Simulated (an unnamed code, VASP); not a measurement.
Mg4CdS3 in VASP and in the unnamed code

INCAR

```
PREC = Accurate ; ENCUT = 600
EDIFF = 1E-7 ; ISMEAR = 0
SIGMA = 0.2 ; LREAL = F
LASPH = T ; NELM = 120
ALGO = Normal ; ISIF = 3
LWAVE = F ; LCHARG = F
GGA = PE ; IBRION = 2
NSW = 36 ; EDIFFG = -0.08
GGA_COMPAT = F ; NELMIN = 4
```

KPOINTS

```
regular mesh
0
Gamma
  3 3 3
```

Contents of POSCAR:

```
Mg4CdS3
1.0
    5.6000000000      0.0000000000      0.0000000000
    0.0000000000      5.6000000000      0.0000000000
    0.0000000000      0.0000000000      5.6000000000
Mg Cd S
4 1 3
Direct
    0.7400000000      0.7400000000      0.2600000000
    0.2600000000      0.7400000000      0.7400000000
    0.7400000000      0.2600000000      0.7400000000
    0.2600000000      0.2600000000      0.2600000000
    0.0000000000      0.0000000000      0.0000000000
    0.5000000000      0.0000000000      0.5000000000
    0.0000000000      0.5000000000      0.5000000000
    0.5000000000      0.5000000000      0.0000000000
```

Input for the unnamed code:

```yaml
crystal:
  lattice:
    - [5.6, 0.0, 0.0]
    - [0.0, 5.6, 0.0]
    - [0.0, 0.0, 5.6]
  atoms:
    - { symbol: Mg, position: [0.74, 0.74, 0.26] }
    - { symbol: Mg, position: [0.26, 0.74, 0.74] }
    - { symbol: Mg, position: [0.74, 0.26, 0.74] }
    - { symbol: Mg, position: [0.26, 0.26, 0.26] }
    - { symbol: Cd, position: [0.0, 0.0, 0.0] }
    - { symbol: S, position: [0.5, 0.0, 0.5] }
    - { symbol: S, position: [0.0, 0.5, 0.5] }
    - { symbol: S, position: [0.5, 0.5, 0.0] }
basis:
  ecutwfc: 420
kpoints:
  mp_grid: { grid: [3, 3, 3] }
hamiltonian:
  xc: pbe
scf:
  occupations: { method: gaussian, width: 0.2 }
  lower_state_search: "off"
output:
  forces: true
  stress: true
  eigenvalues: true
relax:
  adjacent_minimum: "off"
  f_tol: 0.08
  max_steps: 16
  cell: { stress_tol: 0.8 }
```

Alike in both runs: task relaxation of cell and atoms; functional PBE; k mesh 3 × 3 × 3; occupations gaussian, width 0.2 eV; no spin polarisation.

|  | VASP | unnamed code |
| --- | --- | --- |
| version | VASP 6.6.1 | unnamed code |
| potentials or method | VASP PAW PBE potentials, release 64 (Mg, Cd, S), cutoff 600 eV | scalar-relativistic, plane waves, PAW |
| valence electrons in the cell | 38 | 78 |

```csv
,VASP,unnamed code,unnamed code less VASP
"gap on the k mesh at the Fermi level, each at its own relaxed structure (eV)",0.35,0.35,-0.003
relaxed volume (Å³/atom),25.78,25.62,-0.158
relaxed cell length with the largest relative difference (Å),5.908,5.896,-0.0121
```

VASP's potentials hold 38 valence electrons a cell and the unnamed code's 78, so a difference there can come from the potentials and not from the codes.

Noted on VASP's run: the volume moved by over 15 %.

Time and hardware:

|  | VASP | unnamed code |
| --- | --- | --- |
| wall time | not given | 17 s |
| run on | 1 core | 1 thread |
| processor | Intel Xeon 6975P-C (Granite Rapids) | Arm Neoverse V2 |
| launch command | `mpirun -np 1 vasp_std > vasp.out` | `dft run input.yaml --threads 1 --pin off --max-ram 2560MiB --backend cpu --events-out ev --progress --plain --runs-dir out` |

Each run was timed once on a shared host, so it is rough. The unnamed code's time covers its whole relaxation, of 4 steps. The unnamed code was a development build.
